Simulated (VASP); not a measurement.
# In (Pm-3m) in VASP: further runs

The runs below take In through relaxation of cell and atoms, single point, with PBEsol.

Everything below comes from runs of VASP 6.6.1. Logs are shortened: lines on timing, memory, paths and dates and some standing lists are left out, and cuts for length are marked.

## (1) The cell of the first run

Symmetry: Pm-3m, No. 221, cubic system. The conventional cell has a = 3.060 Å, b = 3.060 Å, c = 3.060 Å, α = 90.00°, β = 90.00°, γ = 90.00°. Within 4.0 Å of In (site symmetry m-3m) lie 6 In at 3.06 Å.

This isn't the form of In at room conditions, which is tetragonal.

## (2) Relaxation of cell and atoms, PBEsol

INCAR

```
SYSTEM = In
PREC = Accurate
ENCUT = 500
EDIFF = 1E-7
ISMEAR = 1
SIGMA = 0.1
LREAL = .False.
LASPH = .True.
NELM = 120
ALGO = Normal
ISIF = 3
LWAVE = .False.
LCHARG = .False.
GGA = PS
IBRION = 2
NSW = 80
EDIFFG = -0.03
GGA_COMPAT = .False.
NELMIN = 4
```

KPOINTS

```
Automatic mesh
0
Gamma
  7 7 7
  0 0 0
```

POSCAR

```
In
1.0
    3.0600000000      0.0000000000      0.0000000000
    0.0000000000      3.0600000000      0.0000000000
    0.0000000000      0.0000000000      3.0600000000
In
1
Direct
    0.0000000000      0.0000000000      0.0000000000
```

Potentials or basis: VASP PAW PBE potentials, release 64 (In_d).

Launch:

```sh
$ cat potpaw_PBE.64/In_d/POTCAR > POTCAR
$ mpirun -np 1 vasp_std > vasp.out
```

OUTCAR:

```text
SYSTEM = In
   PREC = Accurate
   ENCUT = 500
   EDIFF = 1E-7
   ISMEAR = 1
   LREAL = .False.
   LASPH = .True.
   NELM = 120
   ISIF = 3
   GGA = PS
   IBRION = 2
   NSW = 80
   EDIFFG = -0.03
   NELMIN = 4

 ion  position               nearest neighbor table
   1  0.000  0.000  0.000-

  LATTYP: Found a simple cubic cell.
 ALAT       =     3.0600000000

  Lattice vectors:

 A1 = (   3.0600000000,   0.0000000000,   0.0000000000)
 A2 = (   0.0000000000,   3.0600000000,   0.0000000000)
 A3 = (   0.0000000000,   0.0000000000,   3.0600000000)

Analysis of symmetry for initial positions (statically):
=====================================================================
 Subroutine PRICEL returns:
 Original cell was already a primitive cell.

 Routine SETGRP: Setting up the symmetry group for a
 simple cubic supercell.

 Subroutine GETGRP returns: Found 48 space group operations
 (whereof 48 operations were pure point group operations)
 out of a pool of 48 trial point group operations.

The static configuration has the point symmetry O_h .

Analysis of symmetry for dynamics (positions and initial velocities):
=====================================================================
 Subroutine PRICEL returns:
 Original cell was already a primitive cell.

 Routine SETGRP: Setting up the symmetry group for a
 simple cubic supercell.

 Subroutine GETGRP returns: Found 48 space group operations
 (whereof 48 operations were pure point group operations)
 out of a pool of 48 trial point group operations.

The dynamic configuration has the point symmetry O_h .

 Subroutine INISYM returns: Found 48 space group operations
 (whereof 48 operations are pure point group operations),
 and found     1 'primitive' translations

----------------------------------------------------------------------------------------

                                     Primitive cell

  volume of cell :      28.6526

  direct lattice vectors                    reciprocal lattice vectors
     3.060000000  0.000000000  0.000000000     0.326797386  0.000000000  0.000000000
     0.000000000  3.060000000  0.000000000     0.000000000  0.326797386  0.000000000
     0.000000000  0.000000000  3.060000000     0.000000000  0.000000000  0.326797386

  length of vectors
     3.060000000  3.060000000  3.060000000     0.326797386  0.326797386  0.326797386

  position of ions in fractional coordinates (direct lattice)
     0.000000000  0.000000000  0.000000000

  ion indices of the primitive-cell ions
   primitive index   ion index
                 1           1

----------------------------------------------------------------------------------------
[... 57 lines left out ...]
   ISTART =      0    job   : 0-new  1-cont  2-samecut
   ICHARG =      2    charge: 1-file 2-atom 10-const
   ISPIN  =      1    spin polarized calculation?
   LNONCOLLINEAR =      F non collinear calculations
   LSORBIT =      F    spin-orbit coupling
   LASPH  =      T    aspherical Exc in radial PAW
   ENCUT  =  500.0 eV  36.75 Ry    6.06 a.u.   5.58  5.58  5.58*2*pi/ulx,y,z
   NELM   =    120;   NELMIN=  4; NELMDL= -5     # of ELM steps
   EDIFF  = 0.1E-06   stopping-criterion for ELM
   LREAL  =      F    real-space projection
   EDIFFG = -.3E-01   stopping-criterion for IOM
   NSW    =     80    number of steps for IOM
   IBRION =      2    ionic relax: 0-MD 1-quasi-New 2-CG
   NFREE  =      1    steps in history (QN), initial steepest desc. (CG)
   ISIF   =      3    stress and relaxation
   ISYM   =      2    0-nonsym 1-usesym 2-fastsym
   POTIM  = 0.5000    time-step for ionic-motion
   TEBEG  =    0.0;   TEEND  =   0.0 temperature during run
   PSTRESS=    0.0 pullay stress
   NELECT =      13.0000    total number of electrons
   NUPDOWN=      -1.0000    fix difference up-down
   EMIN   =  10.00;   EMAX   =-10.00  energy-range for DOS
   EFERMI =   0.00;   METHOD = LEGACY
   ISMEAR =     1;   SIGMA  =   0.10  broadening in eV -4-tet -1-fermi 0-gaus
   EFERMI_NEDOS =   21; number of points for ismear=-14 and -15
   IALGO  =     38    algorithm
   IMIX   =      4    mixing-type and parameters
     AMIX     =   0.40;   BMIX     =  1.00
     AMIX_MAG =   1.60;   BMIX_MAG =  1.00
  volume/ion in A,a.u.               =      28.65       193.36
  Fermi-wavevector in a.u.,A,eV,Ry     =   1.257963  2.377205 21.530823  1.582471
  Thomas-Fermi vector in A             =   2.391596
   LORBIT       =      0    0 simple, 1 ext, 2 COOP (PROOUT), +10 PAW based schemes
   GGA     = PS    functional components
   LHFCALC =     F    Hartree Fock is set to
   AEXX    =    0.0000 exact exchange contribution
   IVDW    =     0    specifies the selected vdW correction
   LEPSILON=     F    determine dielectric tensor
   LRPA    =     F    only Hartree local field effects (RPA)
 conjugate gradient relaxation of ions
 non-spin polarized calculation
 Methfessel and Paxton  Order N= 1 SIGMA  =   0.10
  energy-cutoff  :      500.00
  volume of cell :       28.65
 maximum number of plane-waves:       739
 NGX is ok and might be reduce to    24

--------------------------------------- Ionic step        1  -------------------------------------------

 number of electron      12.9999991 magnetization

 Free energy of the ion-electron system (eV)
  ---------------------------------------------------
  ext. energy  EPLUGINS =         0.00000000
  ---------------------------------------------------
  free energy    TOTEN  =        -2.87767904 eV

  energy without entropy =       -2.87462348  energy(sigma->0) =       -2.87666052

 E-fermi :   6.2077     XC(G=0):  -9.9044

 val. band max:        6.1903298807   @ k =   0.4286   0.2857   0.2857
 cond. band min:       6.6026579673   @ k =   0.4286   0.4286   0.0000
 fundamental gap:      0.4123280866
 Fermi energy:         6.2077252357

 k-point     1 :       0.0000    0.0000    0.0000
  band No.  band energies     occupation
      1      -8.6688      2.00000
      2      -8.6688      2.00000
      3      -7.9613      2.00000
      4      -7.9613      2.00000
      5      -7.9613      2.00000
      6      -2.8029      2.00000
      7      13.4333      0.00000
      8      13.4333      0.00000
      9      13.4333      0.00000
     10      16.6471      0.00000
[... 314 lines left out ...]
--------------------------------------- Ionic step        3  -------------------------------------------

 number of electron      13.0000012 magnetization

 Free energy of the ion-electron system (eV)
  ---------------------------------------------------
  ext. energy  EPLUGINS =         0.00000000
  ---------------------------------------------------
  free energy    TOTEN  =        -2.88842335 eV

  energy without entropy =       -2.88550659  energy(sigma->0) =       -2.88745110

 E-fermi :   6.8548     XC(G=0): -10.2067

 val. band max:        6.8518375626   @ k =   0.4286   0.4286   0.4286
 cond. band min:       7.3450394224   @ k =   0.2857   0.0000   0.0000
 fundamental gap:      0.4932018599
 Fermi energy:         6.8548067614

 k-point     1 :       0.0000    0.0000    0.0000
  band No.  band energies     occupation
      1      -8.1352      2.00000
      2      -8.1352      2.00000
      3      -7.3040      2.00000
      4      -7.3040      2.00000
      5      -7.3040      2.00000
      6      -2.5331      2.00000
      7      14.4275      0.00000
      8      14.4275      0.00000
      9      14.4275      0.00000
     10      17.7362      0.00000
[... 273 lines left out ...]
  FREE ENERGIE OF THE ION-ELECTRON SYSTEM (eV)
  ---------------------------------------------------
  free  energy   TOTEN  =        -2.8884233549 eV

  energy  without entropy=       -2.8855065938  energy(sigma->0) =       -2.88745110

 reached required accuracy - stopping structural energy minimisation
```

OSZICAR:

```text
N       E                     dE             d eps       ncg     rms          rms(c)
DAV:   1     0.696237542269E+02    0.69624E+02   -0.64096E+03   400   0.155E+03
DAV:   2    -0.821953892885E-01   -0.69706E+02   -0.68483E+02   408   0.280E+02
DAV:   3    -0.286490282107E+01   -0.27827E+01   -0.27574E+01   534   0.658E+01
[... 24 lines left out ...]
DAV:   4    -0.288845574408E+01    0.10903E-03   -0.19908E-04   420   0.144E-01    0.948E-02
DAV:   5    -0.288841984082E+01    0.35903E-04   -0.55645E-05   422   0.596E-02    0.341E-02
DAV:   6    -0.288842392789E+01   -0.40871E-05   -0.12132E-05   430   0.292E-02    0.491E-03
DAV:   7    -0.288842339072E+01    0.53717E-06   -0.42524E-07   432   0.603E-03    0.847E-04
DAV:   8    -0.288842335494E+01    0.35779E-07   -0.11512E-08   220   0.106E-03
   3 F= -.28884234E+01 E0= -.28874511E+01  d E =-.107443E-01
```

Wall time 16 s (1 thread of Intel Xeon 8481C, shared host); peak memory 0.14 GiB.

What came out:

```yaml
Free_energy: -2.8884 eV
Relaxed_volume: 26.87 Å³/atom
Relaxed_cell: a = 2.995 Å, b = 2.995 Å, c = 2.995 Å, α = 90.00°, β = 90.00°, γ = 90.00°
Space_group_after_relaxing_to_0.1_Å: Pm-3m (No. 221)
Energy_gained_by_relaxing: 10.7 meV/atom
Ionic_steps: 3
Pressure_after_relaxing: 0.0 GPa
Band_gap_on_the_k_mesh: zero (an odd number of electrons rules out a gap without spin polarisation)
```

Step by step:
| step | energy change (eV) | largest force (eV/Å) | pressure (GPa) | volume (Å³) |
| --- | --- | --- | --- | --- |
| 1 | 0.0000 | 0.0000 | -1.96 | 28.65 |
| 2 | -0.0103 | 0.0000 | -0.38 | 27.22 |
| 3 | -0.0107 | 0.0000 | 0.02 | 26.87 |

Final structure:
```
CELL_PARAMETERS angstrom
2.99507 0.00000 0.00000
0.00000 2.99507 0.00000
0.00000 0.00000 2.99507
ATOMIC_POSITIONS crystal
In 0.00000 0.00000 0.00000
```

Levels at points of the mesh, in eV from the Fermi level:
| k point | band 2 | band 3 | band 4 | band 5 | band 6 | band 7 | band 8 | band 9 | band 10 |
| --- | --- | --- | --- | --- | --- | --- | --- | --- | --- |
| (0.00, 0.00, 0.00) | -14.99 | -14.16 | -14.16 | -14.16 | -9.39 | 7.57 | 7.57 | 7.57 | 10.88 |

Caveat: the PAW data sets were made with another functional, which shifts forces and pressure a little; spin-orbit coupling is left out, which moves the levels of the heavy elements.

[end of part 1 of 2]

The gap in the log of VASP goes by the Fermi energy; the results here count the filled bands.